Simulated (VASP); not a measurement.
# Ga in VASP: single point with PBE

Aim: the single point of Ga with PBE.

Everything below comes from runs of VASP 6.6.1. Logs are shortened: lines on timing, memory, paths and dates and some standing lists are left out, and cuts for length are marked.

### Step 1. The cell of the first run

The cell holds a sheet with vacuum, 2 atoms: a = 4.315 Å, b = 4.315 Å, c = 23.800 Å, α = 90.00°, β = 90.00°, γ = 120.00°.

The cell was generated, and may not be a known phase.

### Step 2. Single point, PBE

Contents of INCAR:

```
PREC = Accurate
ENCUT = 400
EDIFF = 1E-6
ISMEAR = 0
SIGMA = 0.1
LREAL = False
LASPH = True
NELM = 120
ALGO = Normal
ISIF = 2
LWAVE = False
LCHARG = False
LDIPOL = True
IDIPOL = 3
DIPOL = 0.5 0.5 0.294
GGA = PE
NBANDS = 20
GGA_COMPAT = False
NELMDL = -8
```

Contents of KPOINTS:

```
regular mesh
0
Gamma
  6 6 1
```

Contents of POSCAR:

```
Ga
1.0
    4.3150070414      0.0000002835      0.0000000000
   -2.1575037662      3.7369055736      0.0000000000
    0.0000000000      0.0000000000     23.8000000000
Ga
2
Direct
    0.3333333333      0.6666666667      0.2941176471
    0.6666666667      0.3333333333      0.2941176471
```

Potentials or basis: VASP PAW PBE potentials, release 64 (Ga_d).

The run is started by

```
cat potpaw_PBE.64/Ga_d/POTCAR > POTCAR
mpirun -np 1 vasp_std > vasp.out
```

OUTCAR:

```text
PREC = Accurate
   ENCUT = 400
   EDIFF = 1E-6
   ISMEAR = 0
   LREAL = False
   LASPH = True
   NELM = 120
   ISIF = 2
   GGA = PE
   NELMDL = -8

 ion  position               nearest neighbor table
   1  0.333  0.667  0.294-   2 2.49   2 2.49   2 2.49
   2  0.667  0.333  0.294-   1 2.49   1 2.49   1 2.49

  LATTYP: Found a hexagonal cell.
 ALAT       =     4.3150070414
 C/A-ratio  =     5.5156341048

  Lattice vectors:

 A1 = (   4.3150070414,   0.0000002835,   0.0000000000)
 A2 = (  -2.1575037662,   3.7369055736,   0.0000000000)
 A3 = (   0.0000000000,   0.0000000000,  23.8000000000)

Analysis of symmetry for initial positions (statically):
=====================================================================
 Subroutine PRICEL returns:
 Original cell was already a primitive cell.

 Routine SETGRP: Setting up the symmetry group for a
 hexagonal supercell.

 Subroutine GETGRP returns: Found 24 space group operations
 (whereof 12 operations were pure point group operations)
 out of a pool of 24 trial point group operations.

The static configuration has the point symmetry C_6v.
 The point group associated with its full space group is D_6h.

Analysis of symmetry for dynamics (positions and initial velocities):
=====================================================================
 Subroutine PRICEL returns:
 Original cell was already a primitive cell.

 Routine SETGRP: Setting up the symmetry group for a
 hexagonal supercell.

 Subroutine GETGRP returns: Found 24 space group operations
 (whereof 12 operations were pure point group operations)
 out of a pool of 24 trial point group operations.

The dynamic configuration has the point symmetry C_6v.
 The point group associated with its full space group is D_6h.

 Subroutine INISYM returns: Found 24 space group operations
 (whereof 12 operations are pure point group operations),
 and found     1 'primitive' translations

----------------------------------------------------------------------------------------

                                     Primitive cell

  volume of cell :     383.7696

  direct lattice vectors                    reciprocal lattice vectors
     4.315007041  0.000000284  0.000000000     0.231749323  0.133800555  0.000000000
    -2.157503766  3.736905574  0.000000000    -0.000000018  0.267601079  0.000000000
     0.000000000  0.000000000 23.800000000     0.000000000  0.000000000  0.042016807

  length of vectors
     4.315007041  4.315007041 23.800000000     0.267601079  0.267601079  0.042016807

  position of ions in fractional coordinates (direct lattice)
     0.333333333  0.666666667  0.294117647
[... 65 lines left out ...]
   NFREE  =      0    steps in history (QN), initial steepest desc. (CG)
   ISIF   =      2    stress and relaxation
   ISYM   =      2    0-nonsym 1-usesym 2-fastsym
   POTIM  = 0.5000    time-step for ionic-motion
   TEBEG  =    0.0;   TEEND  =   0.0 temperature during run
   PSTRESS=    0.0 pullay stress
   NELECT =      26.0000    total number of electrons
   NUPDOWN=      -1.0000    fix difference up-down
   EMIN   =  10.00;   EMAX   =-10.00  energy-range for DOS
   EFERMI =   0.00;   METHOD = LEGACY
   ISMEAR =     0;   SIGMA  =   0.10  broadening in eV -4-tet -1-fermi 0-gaus
   EFERMI_NEDOS =   21; number of points for ismear=-14 and -15
   IALGO  =     38    algorithm
   IMIX   =      4    mixing-type and parameters
     AMIX     =   0.40;   BMIX     =  1.00
     AMIX_MAG =   1.60;   BMIX_MAG =  1.00
  volume/ion in A,a.u.               =     191.88      1294.90
  Fermi-wavevector in a.u.,A,eV,Ry     =   0.667384  1.261173  6.060053  0.445401
  Thomas-Fermi vector in A             =   1.741974
   LORBIT       =      0    0 simple, 1 ext, 2 COOP (PROOUT), +10 PAW based schemes
   GGA     = PE    functional components
   LHFCALC =     F    Hartree Fock is set to
   AEXX    =    0.0000 exact exchange contribution
   IVDW    =     0    specifies the selected vdW correction
   LEPSILON=     F    determine dielectric tensor
   LRPA    =     F    only Hartree local field effects (RPA)
 non-spin polarized calculation
 Gauss-broadening in eV      SIGMA  =   0.10
  energy-cutoff  :      400.00
  volume of cell :      383.77
 maximum number of plane-waves:      6999
   NGX = 15   NGY = 15   NGZ = 77

 number of electron      25.9999988 magnetization

 dipolmoment           0.000000      0.000000      0.000002 electrons x Angstroem

 Free energy of the ion-electron system (eV)
  ---------------------------------------------------
  ext. energy  EPLUGINS =         0.00000000
  ---------------------------------------------------
  free energy    TOTEN  =        -4.55971634 eV

  energy without entropy =       -4.54894331  energy(sigma->0) =       -4.55432983

 E-fermi :  -3.3056     XC(G=0):  -1.8023

 val. band max:       -3.4136641777   @ k =   0.1667   0.1667   0.0000
 cond. band min:      -3.2497014517   @ k =   0.3333  -0.0000   0.0000
 fundamental gap:      0.1639627260
 Fermi energy:        -3.3056069565

 k-point     1 :       0.0000    0.0000    0.0000
  band No.  band energies     occupation
      1     -18.1836      2.00000
      2     -18.0569      2.00000
      3     -18.0569      2.00000
      4     -17.9994      2.00000
      5     -17.9994      2.00000
      6     -17.8400      2.00000
[... 150 lines left out ...]
     19       3.6346      0.00000
     20       3.9292      0.00000

------------------------ aborting loop because EDIFF is reached ----------------------------------------

 vacuum level on the upper side and lower side of the slab       (xc-potential included)        -0.010        -0.009

  FORCE on cell =-STRESS in cart. coord.  units (eV):
  Direction    XX          YY          ZZ          XY          YZ          ZX
  --------------------------------------------------------------------------------------
  -------------------------------------------------------------------------------------
  Total       -0.0112027     -0.0112027     -0.1114834     -0.0000000      0.0000000      0.0000000
  in kB       -0.0467693     -0.0467693     -0.4654257     -0.0000000      0.0000000      0.0000000
  external PRESSURE =      -0.1863214 kB  Pullay stress =       0.0000000 kB

 VOLUME and BASIS-vectors are now :
 -----------------------------------------------------------------------------
  energy-cutoff  :      400.00
  volume of cell :      383.77
      direct lattice vectors                 reciprocal lattice vectors
     4.315007041  0.000000284  0.000000000     0.231749323  0.133800555  0.000000000
    -2.157503766  3.736905574  0.000000000    -0.000000018  0.267601079  0.000000000
     0.000000000  0.000000000 23.800000000     0.000000000  0.000000000  0.042016807

 POSITION                                       TOTAL-FORCE (eV/Angst)
 -----------------------------------------------------------------------------------
     -0.00000      2.49127      7.00000         0.000000      0.000000      0.000000
      2.15750      1.24564      7.00000        -0.000000      0.000000      0.000000
 -----------------------------------------------------------------------------------
    total drift:                               -0.000001     -0.000002      0.000410

  FREE ENERGIE OF THE ION-ELECTRON SYSTEM (eV)
  ---------------------------------------------------
  free  energy   TOTEN  =        -4.5597163415 eV

  energy  without entropy=       -4.5489433119  energy(sigma->0) =       -4.55432983

 vacuum level on the upper side and lower side of the slab         0.942         0.943
```

OSZICAR:

```text
N       E                     dE             d eps       ncg     rms          rms(c)
DAV:   1     0.992380290576E+02    0.99238E+02   -0.10373E+04   352   0.849E+02
DAV:   2     0.195603788568E+01   -0.97282E+02   -0.96296E+02   340   0.198E+02
DAV:   3    -0.462502305086E+01   -0.65811E+01   -0.65323E+01   352   0.615E+01
[... 15 lines left out ...]
DAV:  19    -0.455965274844E+01   -0.57616E-04   -0.35553E-05   300   0.394E-02    0.402E-03
DAV:  20    -0.455970212630E+01   -0.49378E-04   -0.52824E-06   232   0.166E-02    0.561E-04
DAV:  21    -0.455971116602E+01   -0.90397E-05   -0.45322E-07   252   0.315E-03    0.246E-04
DAV:  22    -0.455971604932E+01   -0.48833E-05   -0.31373E-07   236   0.276E-03    0.165E-04
DAV:  23    -0.455971634155E+01   -0.29222E-06   -0.12551E-08   232   0.874E-04
   1 F= -.45597163E+01 E0= -.45543298E+01  d E =-.107730E-01
```

It took 44 s on 1 thread of Intel Xeon 8481C, shared host; peak memory 0.34 GiB.

Results:

```
Free energy            : -4.5597 eV
Band gap on the k mesh : zero (bands 13 and 14 overlap by 1.40 eV)
```

The gap in the log of VASP goes by the Fermi energy; the results here count the filled bands.